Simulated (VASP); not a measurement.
PtBr: single point with PBE

Crystal: PtBr.

```
Pt Br
1.0
     3.85174    0.00000    0.00000
    -1.92587    3.33571    0.00000
     0.00000    0.00000    7.61550
Pt Br
2 2
Direct
  0.33333 0.66667 0.03206
  0.66667 0.33333 0.53206
  0.33333 0.66667 0.35004
  0.66667 0.33333 0.85004
```

```yaml
Program: VASP 6.6.1
Task: single point
Functional: PBE
Potentials_or_basis: VASP PAW PBE potentials, release 64 (Pt, Br)
Cutoff: 520 eV
k_mesh: 12 × 12 × 8
Occupations: gaussian, width 0.1 eV
Spin: no spin polarisation
```

The pressure is 0.0 GPa. The largest force is 0.017 eV/Å and the band gap on the k mesh is zero (bands 17 and 18 overlap by 1.10 eV).

Forces in eV/Å, atoms in the order of the input:
```
Pt   0.000  0.000 -0.017
Pt   0.000  0.000 -0.017
Br   0.000  0.000  0.017
Br   0.000  0.000  0.017
```

Levels at points of the mesh, in eV from the Fermi level:
```tsv
k point	band 14	band 15	band 16	band 17	band 18	band 19	band 20	band 21
(0.00, 0.00, 0.00)	-0.94	-0.71	-0.71	0.66	0.66	0.72	2.98	5.92
(0.50, 0.00, 0.00)	-1.34	-1.13	-0.92	-0.85	0.54	2.44	3.90	4.60
(0.00, 0.00, 0.50)	-1.83	-0.09	-0.09	-0.09	-0.09	1.64	1.64	6.21
(0.50, 0.00, 0.50)	-1.39	-0.70	-0.70	-0.45	-0.45	2.35	2.35	5.45
```

Run time: 2.3 min on 1 thread of Intel(R) Xeon(R) 6975P-C (Granite Rapids) (shared host), peak memory 0.36 GiB.

Caveat: spin-orbit coupling is left out, which moves the levels of the heavy elements.
